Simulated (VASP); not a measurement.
# GaN in VASP: single point with PBE

Aim: the single point of GaN with PBE.

All numbers are computed with VASP 6.6.1; they aren't measurements. Logs are shortened: lines on timing, memory, paths and dates and some standing lists are left out, and cuts for length are marked.

### 1 The cell of the first run

The cell holds a slab with vacuum, 2 atoms: a = 3.149 Å, b = 3.149 Å, c = 18.200 Å, α = 90.00°, β = 90.00°, γ = 120.00°.

### 2 Single point, PBE, non-collinear spin, zero start, spin-orbit coupling

Input file INCAR:

```
SYSTEM = GaN
PREC     = Accurate       ! precision mode
ENCUT    = 520            ! plane-wave cutoff, eV
EDIFF    = 1E-6           ! SCF threshold, eV
ISMEAR   = 0              ! smearing method
SIGMA    = 0.04           ! smearing width, eV
LREAL    = .False.        ! projectors in reciprocal space
LASPH    = .True.         ! aspherical terms in the spheres
NELM     = 200            ! most SCF steps
ALGO     = Normal         ! electronic algorithm
ISIF     = 2              ! what is computed and relaxed
LWAVE    = .False.        ! write WAVECAR
LCHARG   = .False.        ! write CHGCAR
MAGMOM   = 0 0 0 0 0 0    ! initial moments
LORBIT   = 11             ! projections on sites
LSORBIT  = .True.         ! spin-orbit coupling
GGA_COMPAT= .False.      
LORBMOM  = .True.       
LDIPOL   = .True.       
IDIPOL   = 3            
DIPOL    = 0.5 0.5 0.394
GGA      = PE             ! functional
NBANDS   = 30             ! bands
NELMDL   = -8
```

Input file KPOINTS:

```
regular mesh
0
Gamma
  12 12 1
  0 0 0
```

Input file POSCAR:

```
GaN
1.0
    3.1488880277      0.0000000000      0.0000000000
   -1.5744440138      2.7270170256      0.0000000000
    0.0000000000      0.0000000000     18.2000000000
Ga N
1 1
Direct
    0.3333333333      0.6666666667      0.3944359396
    0.6666666667      0.3333333333      0.3936565932
```

Potentials or basis: VASP PAW PBE potentials, release 64 (Ga_d, N).

On the command line:

```console
cat potpaw_PBE.64/Ga_d/POTCAR potpaw_PBE.64/N/POTCAR > POTCAR
mpirun -np 1 vasp_ncl > vasp.out
```

OUTCAR:

```text
SYSTEM = GaN
   PREC = Accurate
   ENCUT = 520
   EDIFF = 1E-6
   ISMEAR = 0
   LREAL = .False.
   LASPH = .True.
   NELM = 200
   ISIF = 2
   LORBIT = 11
   LSORBIT = .True.
   GGA = PE
   NELMDL = -8

 ion  position               nearest neighbor table
   1  0.333  0.667  0.394-   2 1.82   2 1.82   2 1.82
   2  0.667  0.333  0.394-   1 1.82   1 1.82   1 1.82

  LATTYP: Found a hexagonal cell.
 ALAT       =     3.1488880277
 C/A-ratio  =     5.7798180945

  Lattice vectors:

 A1 = (   3.1488880277,   0.0000000000,   0.0000000000)
 A2 = (  -1.5744440138,   2.7270170256,   0.0000000000)
 A3 = (   0.0000000000,   0.0000000000,  18.2000000000)

Analysis of symmetry for initial positions (statically):
=====================================================================
 Subroutine PRICEL returns:
 Original cell was already a primitive cell.

 Routine SETGRP: Setting up the symmetry group for a
 hexagonal supercell.

 Subroutine GETGRP returns: Found  6 space group operations
 (whereof  6 operations were pure point group operations)
 out of a pool of 24 trial point group operations.

The static configuration has the point symmetry C_3v.

Analysis of symmetry for dynamics (positions and initial velocities):
=====================================================================
 Subroutine PRICEL returns:
 Original cell was already a primitive cell.

 Routine SETGRP: Setting up the symmetry group for a
 hexagonal supercell.

 Subroutine GETGRP returns: Found  6 space group operations
 (whereof  6 operations were pure point group operations)
 out of a pool of 24 trial point group operations.

The dynamic configuration has the point symmetry C_3v.

Analysis of structural, dynamic, and magnetic symmetry:
=====================================================================
 Subroutine PRICEL returns:
 Original cell was already a primitive cell.

 Routine SETGRP: Setting up the symmetry group for a
 hexagonal supercell.

 Subroutine GETGRP returns: Found  6 space group operations
 (whereof  6 operations were pure point group operations)
 out of a pool of 24 trial point group operations.

The overall configuration has the point symmetry C_3v.

 Subroutine INISYM returns: Found  6 space group operations
 (whereof  6 operations are pure point group operations),
 and found     1 'primitive' translations

----------------------------------------------------------------------------------------

                                     Primitive cell

  volume of cell :     156.2847

  direct lattice vectors                    reciprocal lattice vectors
     3.148888028  0.000000000  0.000000000     0.317572423  0.183350524  0.000000000
    -1.574444014  2.727017026  0.000000000     0.000000000  0.366701048  0.000000000
     0.000000000  0.000000000 18.200000000     0.000000000  0.000000000  0.054945055

  length of vectors
     3.148888028  3.148888028 18.200000000     0.366701048  0.366701048  0.054945055

  position of ions in fractional coordinates (direct lattice)
     0.333333333  0.666666667  0.394435940
     0.666666667  0.333333333  0.393656593

  ion indices of the primitive-cell ions
   primitive index   ion index
                 1           1
                 2           2

----------------------------------------------------------------------------------------

 KPOINTS: regular mesh

Automatic generation of k-mesh.
 Grid dimensions read from file:
 generate k-points for:   12   12    1

 Generating k-lattice:

  Cartesian coordinates                     Fractional coordinates (reciprocal lattice)
     0.026464369  0.015279210  0.000000000     0.083333333  0.000000000  0.000000000
     0.000000000  0.030558421  0.000000000     0.000000000  0.083333333  0.000000000
     0.000000000  0.000000000  0.054945055     0.000000000  0.000000000  1.000000000

  Length of vectors
     0.030558421  0.030558421  0.054945055

  Shift w.r.t. Gamma in fractional coordinates (k-lattice)
     0.000000000  0.000000000  0.000000000

 Subroutine IBZKPT returns following result:
 ===========================================

[... 62 lines left out ...]
   ISMEAR =     0;   SIGMA  =   0.04  broadening in eV -4-tet -1-fermi 0-gaus
   EFERMI_NEDOS =   21; number of points for ismear=-14 and -15
   IALGO  =     38    algorithm
   IMIX   =      4    mixing-type and parameters
     AMIX     =   0.40;   BMIX     =  1.00
     AMIX_MAG =   1.60;   BMIX_MAG =  1.00
  volume/ion in A,a.u.               =      78.14       527.33
  Fermi-wavevector in a.u.,A,eV,Ry     =   0.796514  1.505194  8.632010  0.634435
  Thomas-Fermi vector in A             =   1.903052
   LORBIT       =     11    0 simple, 1 ext, 2 COOP (PROOUT), +10 PAW based schemes
   GGA     = PE    functional components
   LHFCALC =     F    Hartree Fock is set to
   AEXX    =    0.0000 exact exchange contribution
   IVDW    =     0    specifies the selected vdW correction
   LEPSILON=     F    determine dielectric tensor
   LRPA    =     F    only Hartree local field effects (RPA)
 Gauss-broadening in eV      SIGMA  =   0.04
  energy-cutoff  :      520.00
  volume of cell :      156.28
 maximum number of plane-waves:      8460
   NGX = 11   NGY = 11   NGZ = 67

 number of electron      18.0000000 magnetization       0.0000000      0.0000000      0.0000000

 number of electron      18.0000010 magnetization      -0.0000000      0.0000000     -0.0000000

 number of electron      18.0000010 magnetization      -0.0000000      0.0000000      0.0000000

 dipolmoment           0.000000      0.000000     -0.004203 electrons x Angstroem

 Free energy of the ion-electron system (eV)
  ---------------------------------------------------
  ext. energy  EPLUGINS =         0.00000000
  ---------------------------------------------------
  free energy    TOTEN  =       -11.41741478 eV

  energy without entropy =      -11.41741478  energy(sigma->0) =      -11.41741478

 E-fermi :  -3.5852     XC(G=0):  -2.4346

 val. band max:       -3.7875836474   @ k =   0.3333   0.3333   0.0000
 cond. band min:      -1.3007608374   @ k =   0.0000   0.0000   0.0000
 fundamental gap:      2.4868228101
 Fermi energy:        -3.5851964259

 k-point     1 :       0.0000    0.0000    0.0000
  band No.  band energies     occupation
      1     -19.3020      1.00000
      2     -19.3020      1.00000
      3     -17.3083      1.00000
      4     -17.3083      1.00000
      5     -16.9221      1.00000
      6     -16.9221      1.00000
[... 781 lines left out ...]
     29       5.5006      0.00000
     30       5.5261      0.00000

 [... further k-points ...]

------------------------ aborting loop because EDIFF is reached ----------------------------------------

 vacuum level on the upper side and lower side of the slab       (xc-potential included)        -0.207        -0.126

  FORCE on cell =-STRESS in cart. coord.  units (eV):
  Direction    XX          YY          ZZ          XY          YZ          ZX
  --------------------------------------------------------------------------------------
  -------------------------------------------------------------------------------------
  Total        2.2331874      2.2331874     -0.0121995      0.0000000      0.0000000      0.0000000
  in kB       22.8938748     22.8938748     -0.1250647      0.0000000      0.0000000      0.0000000
  external PRESSURE =      15.2208950 kB  Pullay stress =       0.0000000 kB

 VOLUME and BASIS-vectors are now :
 -----------------------------------------------------------------------------
  energy-cutoff  :      520.00
  volume of cell :      156.28
      direct lattice vectors                 reciprocal lattice vectors
     3.148888028  0.000000000  0.000000000     0.317572423  0.183350524  0.000000000
    -1.574444014  2.727017026  0.000000000     0.000000000  0.366701048  0.000000000
     0.000000000  0.000000000 18.200000000     0.000000000  0.000000000  0.054945055

 POSITION                                       TOTAL-FORCE (eV/Angst)
 -----------------------------------------------------------------------------------
     -0.00000      1.81801      7.17873        -0.000000      0.000000     -0.044050
      1.57444      0.90901      7.16455         0.000000      0.000000      0.044050
 -----------------------------------------------------------------------------------
    total drift:                                0.000005     -0.000003      0.000353

  FREE ENERGIE OF THE ION-ELECTRON SYSTEM (eV)
  ---------------------------------------------------
  free  energy   TOTEN  =       -11.4174147768 eV

  energy  without entropy=      -11.4174147768  energy(sigma->0) =      -11.41741478

 vacuum level on the upper side and lower side of the slab         1.314         1.398

 orbital moment (x)

 # of ion     p       d       tot
 ----------------------------------------
  1         0.000  -0.000  -0.000
  2         0.000   0.000   0.000
 ----------------------------------------
            0.000  -0.000  -0.000

 orbital moment (y)

 # of ion     p       d       tot
 ----------------------------------------
  1        -0.000   0.000   0.000
  2        -0.000   0.000  -0.000
 ----------------------------------------
           -0.000   0.000   0.000

 orbital moment (z)

 # of ion     p       d       tot
 ----------------------------------------
  1         0.000   0.000   0.000
  2         0.000   0.000   0.000
 ----------------------------------------
            0.000   0.000   0.000

 Spin-Orbit-Coupling matrix elements

 Ion:    1  E_soc:     -0.0114976
 l=   1
     0.0000000    -0.0010082    -0.0011994
    -0.0010082     0.0000000    -0.0010082
    -0.0011994    -0.0010082     0.0000000
 l=   2
     0.0000000    -0.0001643     0.0000000    -0.0001643    -0.0006768
    -0.0001643     0.0000000    -0.0005198    -0.0001595    -0.0001643
     0.0000000    -0.0005198     0.0000000    -0.0005198     0.0000000
    -0.0001643    -0.0001595    -0.0005198     0.0000000    -0.0001643
    -0.0006768    -0.0001643     0.0000000    -0.0001643     0.0000000
 l=   3
     0.0000000     0.0000000     0.0000000     0.0000000     0.0000000     0.0000000     0.0000000
     0.0000000     0.0000000     0.0000000     0.0000000     0.0000000     0.0000000     0.0000000
     0.0000000     0.0000000     0.0000000     0.0000000     0.0000000     0.0000000     0.0000000
     0.0000000     0.0000000     0.0000000     0.0000000     0.0000000     0.0000000     0.0000000
     0.0000000     0.0000000     0.0000000     0.0000000     0.0000000     0.0000000     0.0000000
     0.0000000     0.0000000     0.0000000     0.0000000     0.0000000     0.0000000     0.0000000
     0.0000000     0.0000000     0.0000000     0.0000000     0.0000000     0.0000000     0.0000000

 Ion:    2  E_soc:     -0.0001074
 l=   1
     0.0000000    -0.0000189    -0.0000158
    -0.0000189     0.0000000    -0.0000189
    -0.0000158    -0.0000189     0.0000000
 l=   2
     0.0000000     0.0000000     0.0000000     0.0000000     0.0000000
     0.0000000     0.0000000     0.0000000     0.0000000     0.0000000
     0.0000000     0.0000000     0.0000000     0.0000000     0.0000000
     0.0000000     0.0000000     0.0000000     0.0000000     0.0000000
     0.0000000     0.0000000     0.0000000     0.0000000     0.0000000
 l=   3
     0.0000000     0.0000000     0.0000000     0.0000000     0.0000000     0.0000000     0.0000000
     0.0000000     0.0000000     0.0000000     0.0000000     0.0000000     0.0000000     0.0000000
     0.0000000     0.0000000     0.0000000     0.0000000     0.0000000     0.0000000     0.0000000
     0.0000000     0.0000000     0.0000000     0.0000000     0.0000000     0.0000000     0.0000000
     0.0000000     0.0000000     0.0000000     0.0000000     0.0000000     0.0000000     0.0000000
     0.0000000     0.0000000     0.0000000     0.0000000     0.0000000     0.0000000     0.0000000
     0.0000000     0.0000000     0.0000000     0.0000000     0.0000000     0.0000000     0.0000000

 total charge

# of ion       s       p       d       tot
------------------------------------------
    1        0.849   0.969  10.190  12.009
    2        1.221   2.553   0.000   3.774
--------------------------------------------------
tot          2.070   3.522  10.190  15.782

 magnetization (x)

# of ion       s       p       d       tot
------------------------------------------
    1       -0.000   0.000   0.000  -0.000
    2       -0.000   0.000   0.000  -0.000
--------------------------------------------------
tot         -0.000   0.000   0.000  -0.000

 magnetization (y)

# of ion       s       p       d       tot
------------------------------------------
    1        0.000   0.000  -0.000  -0.000
    2        0.000   0.000   0.000   0.000
--------------------------------------------------
tot          0.000   0.000  -0.000  -0.000

 magnetization (z)

# of ion       s       p       d       tot
------------------------------------------
    1        0.000   0.000   0.000   0.000
    2        0.000   0.000   0.000   0.000
--------------------------------------------------
tot          0.000   0.000   0.000   0.000
```

Run time: 20 min. Hardware: 1 thread of Oxide Virtual Turin-like, shared host; peak memory 0.64 GiB.

Results:

```
Free energy                                           : -11.4174 eV
Largest force                                         : 0.044 eV/Å
Net moment                                            : 0.00 μB per cell
Valence electrons inside the program's atomic spheres : Ga 12.01; N 3.77
```

Forces on the atoms (eV/Å):
```
Ga   0.000  0.000 -0.044
N    0.000  0.000  0.044
```

Moments on the atoms (μB; x, y, z):
```
Ga  0.00 0.00 0.00
N   0.00 0.00 0.00
```
